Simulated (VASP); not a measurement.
Input of a VASP 6.6.1 run:

The input INCAR:

```
SYSTEM = LiNbO3
  PREC = Accurate
  ENCUT = 520
  EDIFF = 1E-7
  ISMEAR = 0
  SIGMA = 0.05
  LREAL = .FALSE.
  LASPH = .TRUE.
  NELM = 80
  ALGO = Normal
  ISIF = 2
  LWAVE = .FALSE.
  LCHARG = .TRUE.
  GGA = PE
  LELF = .TRUE.
  LVHAR = .TRUE.
  NBANDS = 45
```

Contents of KPOINTS:

```
regular mesh
0
G
  6 6 6
  0 0 0
```

POSCAR

```
LiNbO3
1.0
    2.6115267350      1.5077656635      4.4452000000
   -2.6115267350      1.5077656635      4.4452000000
    0.0000000000     -3.0155313268      4.4452000000
Li Nb O
2 2 6
Direct
    0.2500000000      0.2500000000      0.2500000000
    0.7500000000      0.7500000000      0.7500000000
    0.0000000000      0.0000000000      0.0000000000
    0.5000000000      0.5000000000      0.5000000000
    0.1303353734      0.3696646266      0.7500000000
    0.7500000000      0.1303353734      0.3696646266
    0.3696646266      0.7500000000      0.1303353734
    0.8696646266      0.6303353734      0.2500000000
    0.2500000000      0.8696646266      0.6303353734
    0.6303353734      0.2500000000      0.8696646266
```

Potentials or basis: VASP PAW PBE potentials, release 64 (Li_sv, Nb_sv, O).

Run with:

```bash
$ cat potpaw_PBE.64/Li_sv/POTCAR potpaw_PBE.64/Nb_sv/POTCAR potpaw_PBE.64/O/POTCAR > POTCAR
$ mpirun -np 1 vasp_std > vasp.out
```

Problem. What does it give for the largest force?

Solution. 0.187 eV/Å.

Problem. What does it give for the band gap on the k mesh?

Solution. 2.61 eV (least direct gap 2.68 eV).

Forces on the atoms (eV/Å):
```
Li   0.000  0.000  0.000
Li   0.000  0.000  0.000
Nb   0.000  0.000  0.000
Nb   0.000  0.000  0.000
O   -0.187  0.000  0.000
O    0.093 -0.162  0.000
O    0.093  0.162  0.000
O    0.187  0.000  0.000
O   -0.093  0.162  0.000
O   -0.093 -0.162  0.000
```

 A k mesh can miss the band edges.

Cost: the PBE single point behind this (10 atoms in its input) took 3.1 min (wall time) on one MPI rank of AMD EPYC 9R14 (Zen 4). The host was shared with other jobs, which can slow a run.
